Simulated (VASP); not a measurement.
# W14S27 (a cell with a defect) in VASP: notebook, part 2 of 2

VASP 6.6.1. The steps go on from the part before.

## (4) Single point, PBE+D3(BJ), collinear spin (atoms taken out, then relaxed in part)

File INCAR:

```
SYSTEM = W14S27
  ALGO = Normal
  EDIFF = 1E-7
  ENCUT = 520
  GGA = PE
  ISIF = 2
  ISMEAR = 0
  ISPIN = 2
  IVDW = 12
  LASPH = .True.
  LCHARG = .False.
  LMAXMIX = 4
  LORBIT = 11
  LREAL = Auto
  LUSENCCL = .False.
  LWAVE = .False.
  MAGMOM = 0 0 0 0 0 0 0 1 0 0 1 0 1 0 0 0 0 0 0 0 0 0 0 0 0 0 0 0 0 0 0 0 0 0 0 0 0 0 0 0 0
  NBANDS = 209
  NELECT = 359.0
  NELM = 150
  PREC = Accurate
  SIGMA = 0.01
```

File KPOINTS:

```
k-points
0
Gamma
  2 2 2
  0 0 0
```

File POSCAR:

```
W14S27
1.0
    7.8852229175     -2.7315213444      0.0000000000
   -6.3081783340     -5.4630426888      0.0000000000
    0.0000000000      0.0000000000    -12.1448340132
W S
14 27
Direct
    0.0952380952      0.6190476190      0.2503025951
    0.3808271955      0.4761214086      0.2497242049
    0.9525120925      0.1905916726      0.2497162428
    0.6667227846      0.3334585188      0.2497242049
    0.2381643057      0.0475629297      0.2497242049
    0.8095081515      0.7617736218      0.2497162428
    0.5236940417      0.9047775627      0.2497162428
    0.3254429831      0.6646125071      0.7481089555
    0.6207376063      0.5245256284      0.7508199872
    0.1897600858      0.2390691207      0.7508199872
    0.9105980954      0.3888427312      0.7481089555
    0.4752165936      0.0935481080      0.7508199872
    0.0496732072      0.8036876188      0.7481089555
    0.7619047619      0.9523809524      0.7526263221
    0.3765761661      0.4785373570      0.8796015134
    0.9551506977      0.2000660479      0.8803185881
    0.6733897623      0.3377095482      0.8796015134
    0.2357483573      0.0408959520      0.8796015134
    0.8163439216      0.7591350165      0.8803185881
    0.5142196664      0.8979417927      0.8803185881
    0.3336992543      0.6667790130      0.3797532196
    0.6188883041      0.5237808053      0.3796343414
    0.1905049090      0.2379646416      0.3796343414
    0.9045083301      0.3805864600      0.3797532196
    0.4763210727      0.0953974102      0.3796343414
    0.0475067013      0.8097773842      0.3797532196
    0.7619047619      0.9523809524      0.3795253715
    0.0952380952      0.6190476190      0.6162727209
    0.3817510983      0.4776206428      0.6210033468
    0.9499914540      0.1899441661      0.6220955502
    0.6672981159      0.3325346160      0.6210033468
    0.2366650715      0.0469875983      0.6210033468
    0.8113812836      0.7642942603      0.6220955502
    0.5243415481      0.9029044307      0.6220955502
    0.3327549892      0.6664919048      0.1199759903
    0.6189655246      0.5238091984      0.1198416310
    0.1904765159      0.2380134691      0.1198416310
    0.9051654871      0.3815307251      0.1199759903
    0.4762722452      0.0953201897      0.1198416310
    0.0477938095      0.8091202272      0.1199759903
    0.7619047619      0.9523809524      0.1198344802
```

Launch:

```console
> cat potpaw_PBE.64/W_sv/POTCAR potpaw_PBE.64/S/POTCAR > POTCAR
> mpirun -np 1 vasp_std > vasp.out
```

Wall time 5.1 min (1 × NVIDIA H100 80GB with 1 thread of AMD EPYC 7R13 (Zen 3), shared host); peak memory 2.2 GiB.

It converged, with:

```
Free energy                                           : -332.8325 eV
Largest force                                         : 0.009 eV/Å
Net moment                                            : 1.00 μB per cell
Site moments                                          : W +0.01, +0.20, +0.00 (each value once); S +0.01, +0.00, -0.00 (each value once) μB
Valence electrons inside the program's atomic spheres : W 12.05, 12.01, 12.04, 12.02 (each value once); S 3.73, 3.75 (each value once)
Dispersion energy per atom                            : -0.426 eV
```

Forces on the atoms (eV/Å):
```
W    0.000  0.000  0.000
W    0.000  0.000  0.000
W   -0.001  0.001  0.000
W    0.000  0.000  0.000
W    0.000  0.000  0.000
W   -0.001 -0.001  0.000
W    0.001  0.000  0.000
W    0.002 -0.003  0.000
W    0.001 -0.002  0.002
W   -0.003  0.000  0.002
W    0.001  0.003  0.000
W    0.001  0.002  0.002
W   -0.004 -0.001  0.000
W    0.000  0.000  0.004
S   -0.001 -0.002 -0.005
S   -0.004 -0.001 -0.007
S    0.002  0.001 -0.005
S   -0.002  0.002 -0.005
S    0.003 -0.003 -0.007
S    0.001  0.004 -0.007
S   -0.001  0.000 -0.001
S    0.000 -0.001 -0.002
S    0.000  0.001 -0.002
S    0.000 -0.001 -0.001
S    0.001  0.000 -0.002
S    0.001  0.000 -0.001
S    0.000  0.000  0.000
S    0.000  0.000  0.009
S   -0.001 -0.001  0.001
S    0.001  0.002  0.001
S    0.001  0.000  0.001
S    0.000  0.001  0.001
S   -0.002  0.000  0.001
S    0.001 -0.002  0.001
S    0.000  0.000  0.003
S    0.001  0.000  0.003
S    0.000  0.000  0.003
S    0.000  0.000  0.003
S    0.000  0.001  0.003
S    0.000  0.000  0.003
S    0.000  0.000  0.002
```

Levels at points of the mesh, in eV from the Fermi level:
Spin up:
| k point | band 176 | band 177 | band 178 | band 179 | band 180 | band 181 | band 182 | band 183 |
| --- | --- | --- | --- | --- | --- | --- | --- | --- |
| (0.00, 0.00, 0.00) | -2.12 | -2.12 | -1.59 | -0.95 | 0.05 | 0.05 | 0.23 | 0.23 |
| (0.50, 0.00, 0.00) | -1.85 | -1.81 | -1.73 | -1.62 | -0.12 | 0.00 | 0.28 | 0.31 |
| (0.00, 0.00, 0.50) | -2.11 | -1.87 | -1.34 | -1.09 | 0.09 | 0.09 | 0.38 | 0.47 |
| (0.50, 0.00, 0.50) | -1.85 | -1.81 | -1.72 | -1.61 | -0.11 | 0.07 | 0.43 | 0.47 |
Spin down:
| k point | band 177 | band 178 | band 179 | band 180 | band 181 | band 182 |
| --- | --- | --- | --- | --- | --- | --- |
| (0.00, 0.00, 0.00) | -2.07 | -1.46 | -0.92 | 0.20 | 0.20 | 0.25 |
| (0.50, 0.00, 0.00) | -1.73 | -1.69 | -1.52 | 0.05 | 0.13 | 0.29 |
| (0.00, 0.00, 0.50) | -1.78 | -1.29 | -1.03 | 0.28 | 0.28 | 0.39 |
| (0.50, 0.00, 0.50) | -1.76 | -1.67 | -1.51 | 0.08 | 0.24 | 0.43 |

Caveat: the k points lie up to 0.43 Å⁻¹ apart; the cell carries a net charge on a neutralising background, which shifts energy and pressure; the cell differs from its parent crystal (atoms taken out, then relaxed in part); the cell is charged against a uniform background, so pressure and absolute levels hang on convention; spin-orbit coupling is left out, which moves the levels of the heavy elements.

## (5) Relaxation of the atoms, PBE+D3(BJ) (atoms taken out)

File INCAR:

```
SYSTEM = W14S27
PREC = Accurate ; ENCUT = 520
EDIFF = 1E-6 ; ISMEAR = 0
SIGMA = 0.01 ; LREAL = Auto
LASPH = .TRUE. ; NELM = 100
ALGO = Normal ; ISIF = 2
LWAVE = .FALSE. ; LCHARG = .FALSE.
GGA = PE ; IVDW = 12
IBRION = 2 ; NSW = 65
EDIFFG = -0.025 ; LUSENCCL = .FALSE.
```

File KPOINTS:

```
regular mesh
0
G
  2 2 2
  0 0 0
```

File POSCAR:

```
W14S27
1.0
    7.8852229175     -2.7315213444      0.0000000000
   -6.3081783340     -5.4630426888      0.0000000000
    0.0000000000      0.0000000000    -12.1448340132
W S
14 27
Direct
    0.0952380952      0.6190476190      0.2500000000
    0.3809523810      0.4761904762      0.2500000000
    0.9523809524      0.1904761905      0.2500000000
    0.6666666667      0.3333333333      0.2500000000
    0.2380952381      0.0476190476      0.2500000000
    0.8095238095      0.7619047619      0.2500000000
    0.5238095238      0.9047619048      0.2500000000
    0.3333333333      0.6666666667      0.7500000000
    0.6190476190      0.5238095238      0.7500000000
    0.1904761905      0.2380952381      0.7500000000
    0.9047619048      0.3809523810      0.7500000000
    0.4761904762      0.0952380952      0.7500000000
    0.0476190476      0.8095238095      0.7500000000
    0.7619047619      0.9523809524      0.7500000000
    0.3809523810      0.4761904762      0.8796577967
    0.9523809524      0.1904761905      0.8796577967
    0.6666666667      0.3333333333      0.8796577967
    0.2380952381      0.0476190476      0.8796577967
    0.8095238095      0.7619047619      0.8796577967
    0.5238095238      0.9047619048      0.8796577967
    0.3333333333      0.6666666667      0.3796577967
    0.6190476190      0.5238095238      0.3796577967
    0.1904761905      0.2380952381      0.3796577967
    0.9047619048      0.3809523810      0.3796577967
    0.4761904762      0.0952380952      0.3796577967
    0.0476190476      0.8095238095      0.3796577967
    0.7619047619      0.9523809524      0.3796577967
    0.0952380952      0.6190476190      0.6203422033
    0.3809523810      0.4761904762      0.6203422033
    0.9523809524      0.1904761905      0.6203422033
    0.6666666667      0.3333333333      0.6203422033
    0.2380952381      0.0476190476      0.6203422033
    0.8095238095      0.7619047619      0.6203422033
    0.5238095238      0.9047619048      0.6203422033
    0.3333333333      0.6666666667      0.1203422033
    0.6190476190      0.5238095238      0.1203422033
    0.1904761905      0.2380952381      0.1203422033
    0.9047619048      0.3809523810      0.1203422033
    0.4761904762      0.0952380952      0.1203422033
    0.0476190476      0.8095238095      0.1203422033
    0.7619047619      0.9523809524      0.1203422033
```

Launch:

```console
> cat potpaw_PBE.64/W_sv/POTCAR potpaw_PBE.64/S/POTCAR > POTCAR
> mpirun -np 1 vasp_std > vasp.out
```

Wall time 15 min (1 × NVIDIA H100 80GB with 1 thread of AMD EPYC 7R13 (Zen 3), shared host); peak memory 1.8 GiB.

The run converged. Its results:

| Quantity | Value |
| --- | --- |
| Free energy | -341.0722 eV |
| Energy gained by relaxing | 4.6 meV/atom |
| Ionic steps | 14 |
| Pressure after relaxing | -1.2 GPa |
| Largest force after relaxing | 0.022 eV/Å |
| Band gap on the k mesh | 0.64 eV |
| Dispersion energy per atom | -0.426 eV |

Forces on the atoms (eV/Å):
```
W    0.000  0.000  0.017
W   -0.002  0.000  0.021
W   -0.001 -0.001  0.022
W    0.002 -0.002  0.021
W    0.001  0.002  0.021
W    0.001  0.000  0.022
W    0.000  0.001  0.022
W   -0.013  0.007  0.006
W   -0.001  0.002  0.013
W    0.002  0.000  0.013
W    0.000 -0.015  0.006
W   -0.001 -0.002  0.013
W    0.013  0.008  0.006
W    0.000  0.000  0.022
S    0.004  0.000 -0.007
S    0.004  0.001 -0.013
S   -0.002  0.003 -0.007
S   -0.001 -0.003 -0.007
S   -0.003  0.003 -0.013
S   -0.001 -0.004 -0.013
S   -0.001  0.000 -0.010
S    0.001 -0.001 -0.008
S   -0.001  0.000 -0.008
S    0.001 -0.001 -0.010
S    0.000  0.001 -0.008
S    0.001  0.001 -0.010
S    0.000  0.000 -0.006
S    0.000  0.000 -0.008
S    0.003 -0.005 -0.005
S    0.000  0.003 -0.007
S    0.003  0.005 -0.005
S   -0.006  0.000 -0.005
S   -0.002 -0.001 -0.007
S    0.002 -0.002 -0.007
S   -0.001  0.001 -0.009
S    0.000  0.000 -0.009
S    0.000  0.000 -0.009
S    0.000 -0.001 -0.009
S    0.000  0.000 -0.009
S    0.001  0.000 -0.009
S    0.000  0.000 -0.006
```

Stress tensor (GPa, compression positive):
```
-1.82  0.00  0.00
 0.00 -1.82  0.00
 0.00  0.00 -0.07
```

The path:
```csv
step,energy change (eV),largest force (eV/Å),pressure (GPa)
1,0.0000,0.8932,-1.15
2,-0.1105,0.8209,-1.17
3,-0.1109,0.7466,-1.17
4,-0.1658,0.3910,-1.24
5,-0.1694,0.2795,-1.26
6,-0.1794,0.2113,-1.19
7,-0.1796,0.2018,-1.20
8,-0.1860,0.0712,-1.20
9,-0.1861,0.0697,-1.20
10,-0.1875,0.0420,-1.25
11,-0.1875,0.0520,-1.26
12,-0.1881,0.0250,-1.25
13,-0.1881,0.0344,-1.24
14,-0.1881,0.0217,-1.24
```

Final structure:
```xyz
41
Lattice="7.8852 -2.7315 0.0000 -6.3082 -5.4630 0.0000 0.0000 0.0000 -12.1448" Properties=species:S:1:pos:R:3 pbc="T T T"
W    -3.1541   -3.6420   -3.0420
W    -0.0004   -3.6419   -3.0346
W     6.3076   -3.6425   -3.0342
W     3.1542   -3.6425   -3.0346
W     1.5774   -0.9102   -3.0346
W     1.5777   -6.3738   -3.0342
W    -1.5772   -6.3728   -3.0342
W    -1.6329   -4.5172   -9.0845
W     1.5867   -4.5658   -9.1203
W    -0.0163   -1.8227   -9.1203
W     4.7285   -4.6186   -9.0845
W     3.1608   -1.8060   -9.1203
W    -4.6726   -4.5218   -9.0845
W     0.0000   -7.2841   -9.1433
S    -0.0490   -3.6441  -10.6773
S     6.2683   -3.6995  -10.6893
S     3.1804   -3.6834  -10.6773
S     1.5997   -0.8671  -10.6773
S     1.6468   -6.3793  -10.6893
S    -1.6069   -6.3103  -10.6893
S    -1.5746   -4.5540   -4.6114
S     1.5764   -4.5526   -4.6092
S     0.0003   -1.8205   -4.6092
S     4.7312   -4.5497   -4.6114
S     3.1544   -1.8215   -4.6092
S    -4.7336   -4.5539   -4.6114
S     0.0000   -7.2841   -4.6083
S    -3.1541   -3.6420   -7.4747
S    -0.0110   -3.6549   -7.5448
S     6.2862   -3.6364   -7.5519
S     3.1707   -3.6451   -7.5448
S     1.5714   -0.8946   -7.5448
S     1.5831   -6.3954   -7.5519
S    -1.5612   -6.3574   -7.5519
S    -1.5815   -4.5492   -1.4610
S     1.5768   -4.5526   -1.4587
S     0.0001   -1.8208   -1.4587
S     4.7304   -4.5581   -1.4610
S     3.1542   -1.8212   -1.4587
S    -4.7260   -4.5504   -1.4610
S     0.0000   -7.2841   -1.4581
```

Levels at points of the mesh, in eV from the valence-band top:
```csv
k point,band 175,band 176,band 177,band 178,band 179,band 180,band 181,band 182,band 183,band 184
"(0.00, 0.00, 0.00)",-1.35,-1.35,-1.22,-0.78,0.00,0.83,0.83,1.31,1.31,1.39
"(0.50, 0.00, 0.00)",-1.08,-1.01,-0.94,-0.89,-0.85,0.65,0.81,1.36,1.41,1.52
"(0.00, 0.00, 0.50)",-1.36,-1.36,-1.07,-0.27,-0.24,0.84,0.84,1.52,1.66,1.66
"(0.50, 0.00, 0.50)",-1.03,-0.99,-0.98,-0.96,-0.87,0.64,0.85,1.59,1.68,1.68
```

Caveat: the k points lie up to 0.43 Å⁻¹ apart; the cell differs from its parent crystal (atoms taken out); spin-orbit coupling is left out, which moves the levels of the heavy elements.
